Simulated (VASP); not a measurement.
# AgBr in VASP: notebook

The runs below take AgBr through single point, with PBEsol.

Everything below comes from runs of VASP 6.6.1. Logs are shortened: lines on timing, memory, paths and dates and some standing lists are left out, and cuts for length are marked.

### Step 1. The cell of the first run

The structure is trigonal, space group R-3m (No. 166). The conventional cell has a = 4.003 Å, b = 4.003 Å, c = 9.879 Å, α = 90.00°, β = 90.00°, γ = 120.00°. Ag (site symmetry -3m) has 6 Br at 2.84 Å within 3.7 Å. Br (site symmetry -3m) has 6 Ag at 2.84 Å within 3.7 Å.

### Step 2. Single point, PBEsol, non-collinear spin, zero start, spin-orbit coupling (equal xy, yz and zx engineering shears of +0.5 %)

Contents of INCAR:

```
PREC = Accurate
ENCUT = 500
EDIFF = 1E-6
ISMEAR = -1
SIGMA = 0.01
LREAL = False
LASPH = True
NELM = 200
ALGO = Normal
ISIF = 2
LWAVE = False
LCHARG = False
LNONCOLLINEAR = True
MAGMOM = 0 0 0 0 0 0
LORBIT = 11
LSORBIT = True
GGA_COMPAT = False
LORBMOM = True
LMAXMIX = 4
GGA = PS
NBANDS = 30
```

Contents of KPOINTS:

```
regular mesh
0
Gamma
  6 6 6
```

Contents of POSCAR:

```
AgBr
1.0
    0.0141884475      2.8447837242      2.8447837242
    2.8447837242      0.0141884475      2.8447837242
    2.8447837242      2.8447837242      0.0141884475
Ag Br
1 1
Direct
    0.0000000000      0.0000000000      0.0000000000
    0.5000000000      0.5000000000      0.5000000000
```

Potentials or basis: VASP PAW PBE potentials, release 64 (Ag, Br).

Run with:

```sh
$ cat potpaw_PBE.64/Ag/POTCAR potpaw_PBE.64/Br/POTCAR > POTCAR
$ mpirun -np 1 vasp_ncl > vasp.out
```

OUTCAR:

```text
PREC = Accurate
   ENCUT = 500
   EDIFF = 1E-6
   ISMEAR = -1
   LREAL = False
   LASPH = True
   NELM = 200
   ISIF = 2
   LNONCOLLINEAR = True
   LORBIT = 11
   LSORBIT = True
   GGA = PS

 ion  position               nearest neighbor table
   1  0.000  0.000  0.000-   2 2.84   2 2.84   2 2.84   2 2.84   2 2.84   2 2.84
   2  0.500  0.500  0.500-   1 2.84   1 2.84   1 2.84   1 2.84   1 2.84   1 2.84

  LATTYP: Found a trigonal (rhomboedric) cell.
 ALAT       =     4.0231567440
 COS(alpha) =     0.5049812503

  Lattice vectors:

 A1 = (   0.0141884475,   2.8447837242,   2.8447837242)
 A2 = (   2.8447837242,   0.0141884475,   2.8447837242)
 A3 = (   2.8447837242,   2.8447837242,   0.0141884475)

Analysis of symmetry for initial positions (statically):
=====================================================================
 Subroutine PRICEL returns:
 Original cell was already a primitive cell.

 Routine SETGRP: Setting up the symmetry group for a
 trigonal (rhombohedral) supercell.

 Subroutine GETGRP returns: Found 12 space group operations
 (whereof 12 operations were pure point group operations)
 out of a pool of 12 trial point group operations.

The static configuration has the point symmetry D_3d.

Analysis of symmetry for dynamics (positions and initial velocities):
=====================================================================
 Subroutine PRICEL returns:
 Original cell was already a primitive cell.

 Routine SETGRP: Setting up the symmetry group for a
 trigonal (rhombohedral) supercell.

 Subroutine GETGRP returns: Found 12 space group operations
 (whereof 12 operations were pure point group operations)
 out of a pool of 12 trial point group operations.

The dynamic configuration has the point symmetry D_3d.

Analysis of structural, dynamic, and magnetic symmetry:
=====================================================================
 Subroutine PRICEL returns:
 Original cell was already a primitive cell.

 Routine SETGRP: Setting up the symmetry group for a
 trigonal (rhombohedral) supercell.

 Subroutine GETGRP returns: Found 12 space group operations
 (whereof 12 operations were pure point group operations)
 out of a pool of 12 trial point group operations.

The overall configuration has the point symmetry D_3d.

 Subroutine INISYM returns: Found 12 space group operations
 (whereof 12 operations are pure point group operations),
 and found     1 'primitive' translations

----------------------------------------------------------------------------------------

                                     Primitive cell

  volume of cell :      45.7000

  direct lattice vectors                    reciprocal lattice vectors
     0.014188447  2.844783724  2.844783724    -0.177080696  0.176201883  0.176201883
     2.844783724  0.014188447  2.844783724     0.176201883 -0.177080696  0.176201883
     2.844783724  2.844783724  0.014188447     0.176201883  0.176201883 -0.177080696

  length of vectors
     4.023156744  4.023156744  4.023156744     0.305698839  0.305698839  0.305698839

  position of ions in fractional coordinates (direct lattice)
     0.000000000  0.000000000  0.000000000
     0.500000000  0.500000000  0.500000000

  ion indices of the primitive-cell ions
   primitive index   ion index
                 1           1
                 2           2

----------------------------------------------------------------------------------------

 KPOINTS: regular mesh

Automatic generation of k-mesh.
 Grid dimensions read from file:
 generate k-points for:    6    6    6

 Generating k-lattice:

  Cartesian coordinates                     Fractional coordinates (reciprocal lattice)
    -0.029513449  0.029366981  0.029366981     0.166666667  0.000000000  0.000000000
     0.029366981 -0.029513449  0.029366981     0.000000000  0.166666667  0.000000000
[... 98 lines left out ...]

 number of electron      17.9999998 magnetization      -0.0000000      0.0000000     -0.0000000

 Free energy of the ion-electron system (eV)
  ---------------------------------------------------
  ext. energy  EPLUGINS =         0.00000000
  ---------------------------------------------------
  free energy    TOTEN  =        -5.74530453 eV

  energy without entropy =       -5.74530453  energy(sigma->0) =       -5.74530453

 E-fermi :   4.2224     XC(G=0): -10.2615

 val. band max:        4.0108410377   @ k =   0.5000   0.0000   0.0000
 cond. band min:       4.4255493424   @ k =   0.0000   0.0000   0.0000
 fundamental gap:      0.4147083047
 Fermi energy:         4.2223972595

 k-point     1 :       0.0000    0.0000    0.0000
  band No.  band energies     occupation
      1     -11.4117      1.00000
      2     -11.4117      1.00000
      3       0.6310      1.00000
      4       0.6310      1.00000
      5       0.6320      1.00000
      6       0.6320      1.00000
[... 781 lines left out ...]
     29      17.5840      0.00000
     30      17.5840      0.00000

 [... further k-points ...]

------------------------ aborting loop because EDIFF is reached ----------------------------------------

  FORCE on cell =-STRESS in cart. coord.  units (eV):
  Direction    XX          YY          ZZ          XY          YZ          ZX
  --------------------------------------------------------------------------------------
  -------------------------------------------------------------------------------------
  Total       -0.0115099     -0.0115099     -0.0115099     -0.0099811     -0.0099811     -0.0099811
  in kB       -0.4035220     -0.4035220     -0.4035220     -0.3499230     -0.3499230     -0.3499230
  external PRESSURE =      -0.4035220 kB  Pullay stress =       0.0000000 kB

 VOLUME and BASIS-vectors are now :
 -----------------------------------------------------------------------------
  energy-cutoff  :      500.00
  volume of cell :       45.70
      direct lattice vectors                 reciprocal lattice vectors
     0.014188447  2.844783724  2.844783724    -0.177080696  0.176201883  0.176201883
     2.844783724  0.014188447  2.844783724     0.176201883 -0.177080696  0.176201883
     2.844783724  2.844783724  0.014188447     0.176201883  0.176201883 -0.177080696

 POSITION                                       TOTAL-FORCE (eV/Angst)
 -----------------------------------------------------------------------------------
      0.00000      0.00000      0.00000        -0.000000      0.000000     -0.000000
      2.85188      2.85188      2.85188         0.000000     -0.000000      0.000000
 -----------------------------------------------------------------------------------
    total drift:                               -0.000000      0.000000      0.000000

  FREE ENERGIE OF THE ION-ELECTRON SYSTEM (eV)
  ---------------------------------------------------
  free  energy   TOTEN  =        -5.7453045251 eV

  energy  without entropy=       -5.7453045251  energy(sigma->0) =       -5.74530453

 orbital moment (x)

 # of ion     p       d       tot
 ----------------------------------------
  1         0.000   0.000   0.000
  2         0.000   0.000   0.000
 ----------------------------------------
            0.000   0.000   0.000

 orbital moment (y)

 # of ion     p       d       tot
 ----------------------------------------
  1         0.000   0.000   0.000
  2         0.000  -0.000   0.000
 ----------------------------------------
            0.000   0.000   0.000

 orbital moment (z)

 # of ion     p       d       tot
 ----------------------------------------
  1         0.000  -0.000   0.000
  2        -0.000   0.000  -0.000
 ----------------------------------------
           -0.000  -0.000  -0.000

 Spin-Orbit-Coupling matrix elements

 Ion:    1  E_soc:     -0.0406112
 l=   1
     0.0000000    -0.0011842    -0.0011842
    -0.0011842     0.0000000    -0.0011842
    -0.0011842    -0.0011842     0.0000000
 l=   2
     0.0000000    -0.0011269     0.0000000    -0.0011269    -0.0044574
    -0.0011269     0.0000000    -0.0033430    -0.0011269    -0.0011143
     0.0000000    -0.0033430     0.0000000    -0.0033430     0.0000000
    -0.0011269    -0.0011269    -0.0033430     0.0000000    -0.0011143
    -0.0044574    -0.0011143     0.0000000    -0.0011143     0.0000000
 l=   3
     0.0000000     0.0000000     0.0000000     0.0000000     0.0000000     0.0000000     0.0000000
     0.0000000     0.0000000     0.0000000     0.0000000     0.0000000     0.0000000     0.0000000
     0.0000000     0.0000000     0.0000000     0.0000000     0.0000000     0.0000000     0.0000000
     0.0000000     0.0000000     0.0000000     0.0000000     0.0000000     0.0000000     0.0000000
     0.0000000     0.0000000     0.0000000     0.0000000     0.0000000     0.0000000     0.0000000
     0.0000000     0.0000000     0.0000000     0.0000000     0.0000000     0.0000000     0.0000000
     0.0000000     0.0000000     0.0000000     0.0000000     0.0000000     0.0000000     0.0000000

 Ion:    2  E_soc:     -0.0574040
 l=   1
     0.0000000    -0.0095526    -0.0095526
    -0.0095526     0.0000000    -0.0095526
    -0.0095526    -0.0095526     0.0000000
 l=   2
     0.0000000     0.0000004     0.0000000     0.0000004    -0.0000151
     0.0000004     0.0000000    -0.0000114     0.0000004    -0.0000038
     0.0000000    -0.0000114     0.0000000    -0.0000114     0.0000000
     0.0000004     0.0000004    -0.0000114     0.0000000    -0.0000038
    -0.0000151    -0.0000038     0.0000000    -0.0000038     0.0000000
 l=   3
     0.0000000     0.0000000     0.0000000     0.0000000     0.0000000     0.0000000     0.0000000
     0.0000000     0.0000000     0.0000000     0.0000000     0.0000000     0.0000000     0.0000000
     0.0000000     0.0000000     0.0000000     0.0000000     0.0000000     0.0000000     0.0000000
     0.0000000     0.0000000     0.0000000     0.0000000     0.0000000     0.0000000     0.0000000
     0.0000000     0.0000000     0.0000000     0.0000000     0.0000000     0.0000000     0.0000000
     0.0000000     0.0000000     0.0000000     0.0000000     0.0000000     0.0000000     0.0000000
     0.0000000     0.0000000     0.0000000     0.0000000     0.0000000     0.0000000     0.0000000

 total charge

# of ion       s       p       d       tot
------------------------------------------
    1        0.240   0.169   9.338   9.747
    2        1.610   3.171   0.032   4.813
--------------------------------------------------
tot          1.849   3.341   9.369  14.559

 magnetization (x)

# of ion       s       p       d       tot
------------------------------------------
    1        0.000  -0.000  -0.000  -0.000
    2       -0.000  -0.000   0.000  -0.000
--------------------------------------------------
tot         -0.000  -0.000  -0.000  -0.000

 magnetization (y)

# of ion       s       p       d       tot
------------------------------------------
    1        0.000   0.000   0.000   0.000
    2       -0.000   0.000   0.000  -0.000
--------------------------------------------------
tot         -0.000   0.000   0.000   0.000

 magnetization (z)

# of ion       s       p       d       tot
------------------------------------------
    1        0.000   0.000   0.000   0.000
    2        0.000  -0.000   0.000  -0.000
--------------------------------------------------
tot          0.000   0.000   0.000   0.000
```

Run time: 53 s. Hardware: 1 thread of AMD EPYC 9R45 (Zen 5), shared host; peak memory 0.27 GiB.

What came out:

```yaml
Free_energy: -5.7453 eV
Pressure: 0.0 GPa
Net_moment: 0.00 μB per cell
Valence_electrons_inside_the_program's_atomic_spheres: Ag 9.75; Br 4.81
```

Moments on the atoms (μB; x, y, z):
```
Ag  0.00 0.00 0.00
Br  0.00 0.00 0.00
```

Caveat: the cell differs from its parent crystal (equal xy, yz and zx engineering shears of +0.5 %); the PAW data sets were made with another functional, which shifts forces and pressure a little.

### Step 3. Single point, PBEsol, non-collinear spin, zero start, spin-orbit coupling (0.01, 0.01] A)

Contents of INCAR:

```
SYSTEM = AgBr
PREC = Accurate
ENCUT = 500
EDIFF = 1E-6
ISMEAR = -1
SIGMA = 0.01
LREAL = .FALSE.
LASPH = .TRUE.
NELM = 200
ALGO = Normal
ISIF = 2
LWAVE = .FALSE.
LCHARG = .FALSE.
MAGMOM = 0 0 0 0 0 0
LORBIT = 11
LSORBIT = .TRUE.
GGA_COMPAT = .FALSE.
LORBMOM = .TRUE.
LMAXMIX = 4
GGA = PS
NBANDS = 30
```

Contents of KPOINTS:

```
regular mesh
0
G
  6 6 6
  0 0 0
```

Contents of POSCAR:

```
AgBr
1.0
    0.0000000000      2.8376895004      2.8376895004
    2.8376895004      0.0000000000      2.8376895004
    2.8376895004      2.8376895004      0.0000000000
Ag Br
1 1
Direct
    0.0017619969      0.0017619969      0.0017619969
    0.5000000000      0.5000000000      0.5000000000
```

Potentials or basis: VASP PAW PBE potentials, release 64 (Ag, Br).

Run with:

```sh
$ cat potpaw_PBE.64/Ag/POTCAR potpaw_PBE.64/Br/POTCAR > POTCAR
$ mpirun -np 1 vasp_ncl > vasp.out
```

Wall time 88 s (1 thread of AMD EPYC 9R45 (Zen 5), shared host); peak memory 0.31 GiB.

The run converged. Its results:

- Free energy: -5.7452 eV
- Pressure: 0.0 GPa
- Largest force: 0.022 eV/Å
- Net moment: 0.00 μB per cell
- Valence electrons inside the program's atomic spheres: Ag 9.75; Br 4.81

Forces in eV/Å, atoms in the order of the input:
```
Ag  -0.013 -0.013 -0.013
Br   0.013  0.013  0.013
```

Moments on the atoms (μB; x, y, z):
```
Ag  0.00 0.00 0.00
Br  0.00 0.00 0.00
```

Caveat: the cell differs from its parent crystal (0.01, 0.01] A); the PAW data sets were made with another functional, which shifts forces and pressure a little.
